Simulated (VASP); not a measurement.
Wanted: the native input for a VASP 6.6.1 run.

```yaml
Task: single point
Functional: PBEsol
Potentials_or_basis: VASP PAW PBE potentials, release 64 (Si, Ni_sv_GW)
Cutoff: 690 eV
k_mesh: 12 × 12 × 10
Occupations: gaussian, width 0.15 eV
Spin: no spin polarisation
Dipole_correction: no
Further_INCAR_settings: ALGO = Normal; EDIFF = 1e-06; NBANDS = 49
```

The structure of SiNi2 lies in POSCAR:

```
SiNi2
1.0
    3.8684636248      0.0000000000      0.0000000000
   -1.9342318124      3.3501877727      0.0000000000
    0.0000000000      0.0000000000      4.9169852794
Si Ni
2 4
Direct
    0.3333333333      0.6666666667      0.7500000000
    0.6666666667      0.3333333333      0.2500000000
    0.0000000000      0.0000000000      0.0305064977
    0.0000000000      0.0000000000      0.4694935023
    0.3333333333      0.6666666667      0.2500000000
    0.6666666667      0.3333333333      0.7500000000
```

This cell differs from its parent crystal: atoms displaced along a vibrational mode.

One way to write it, as run:

INCAR

```
PREC     = Accurate       # precision mode
ENCUT    = 690            # plane-wave cutoff, eV
EDIFF    = 1E-6           # SCF threshold, eV
ISMEAR   = 0              # smearing method
SIGMA    = 0.15           # smearing width, eV
LREAL    = False          # projectors in reciprocal space
LASPH    = True           # aspherical terms in the spheres
NELM     = 120            # most SCF steps
ALGO     = Normal         # electronic algorithm
ISIF     = 2              # what is computed and relaxed
LWAVE    = False          # write WAVECAR
LCHARG   = False          # write CHGCAR
GGA      = PS             # functional
NBANDS   = 49             # bands
GGA_COMPAT= False
```

KPOINTS

```
Automatic mesh
0
Gamma
  12 12 10
```

Potentials or basis: VASP PAW PBE potentials, release 64 (Si, Ni_sv_GW).

Launch:

```bash
$ cat potpaw_PBE.64/Si/POTCAR potpaw_PBE.64/Ni_sv_GW/POTCAR > POTCAR
$ mpirun -np 1 vasp_std > vasp.out
```

It gave:

| Quantity | Value |
| --- | --- |
| Pressure | 3.6 GPa |
| Largest force | 3.670 eV/Å |
| Band gap on the k mesh | zero (bands 40 and 41 overlap by 3.22 eV) |

Caveat: the cell differs from its parent crystal (atoms displaced along a vibrational mode); the stress differs along the axes, from 2 to 8 GPa; the PAW data sets were made with another functional, which shifts forces and pressure a little.

Wall time 13 min on 1 thread of Intel(R) Xeon(R) Platinum 8259CL CPU @ 2.50GHz (Skylake/Cascade Lake) (shared host), peak memory 0.56 GiB.
